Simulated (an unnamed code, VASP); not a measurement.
## Two plane-wave programs on C

INCAR

```
PREC = Accurate
ENCUT = 520
EDIFF = 1E-6
ISMEAR = 0
SIGMA = 0.05
LREAL = F
LASPH = T
NELM = 80
ALGO = Normal
ISIF = 2
LWAVE = F
LCHARG = F
GGA = CA
NBANDS = 11
```

File KPOINTS:

```
Automatic mesh
0
Gamma
  12 12 12
```

The input POSCAR:

```
C
1.0
    0.0000000000      1.8234990611      1.6557371475
    1.8234990611      0.0000000000      1.6557371475
    1.8234990611      1.8234990611      0.0000000000
C
2
Direct
    0.5000000000      0.5000000000      0.5000000000
    0.7500000000      0.7500000000      0.7500000000
```

Input for the unnamed code:

```yaml
crystal:
  lattice:
    - [0.0, 1.8234990611, 1.6557371475]
    - [1.8234990611, 0.0, 1.6557371475]
    - [1.8234990611, 1.8234990611, 0.0]
  atoms:
    - { symbol: C, position: [0.5, 0.5, 0.5] }
    - { symbol: C, position: [0.75, 0.75, 0.75] }
basis:
  ecutwfc: 520.0
kpoints:
  mp_grid: { grid: [12, 12, 12] }
hamiltonian:
  xc: lda
  pseudopotentials: { kind: paw, paw: { folder: soft_1 } }
scf:
  occupations: { method: gaussian, width: 0.05 }
output:
  forces: true
  stress: true
  eigenvalues: true
```

Alike in both runs: task single point; functional LDA; k mesh 12 × 12 × 12; occupations gaussian, width 0.05 eV; no spin polarisation.

|  | VASP | unnamed code |
| --- | --- | --- |
| version | VASP 6.6.1 | unnamed code |
| potentials or method | VASP PAW LDA potentials, release 64 (C), cutoff 520 eV | scalar-relativistic, plane waves, PAW |
| valence electrons in the cell | 8 | 8 |

```tsv
	VASP	unnamed code	unnamed code less VASP
gap on the k mesh at the Fermi level (eV)	1.80	1.81	+0.012
least direct gap on the mesh (eV)	4.04	4.04	-0.002
pressure (GPa)	1.8	0.1	-1.68
traceless stress, the component that is largest in VASP (GPa)	55.20	55.30	+0.106
```

LDA's correlation is that of Perdew and Zunger in VASP and of Perdew and Wang (1992) in the unnamed code.

Run times:

- unnamed code: 1.1 s of wall time on 1 thread of an Arm Neoverse V2, started by `dft run input.yaml --threads 1 --pin off --max-ram 2048MiB --backend cpu --events-out ev --progress --plain --runs-dir out`.

Each run was timed once on a host shared with other jobs, which can slow it. A time includes anything else that the run computed. The unnamed code was a development build. These times show the scale of the cost.
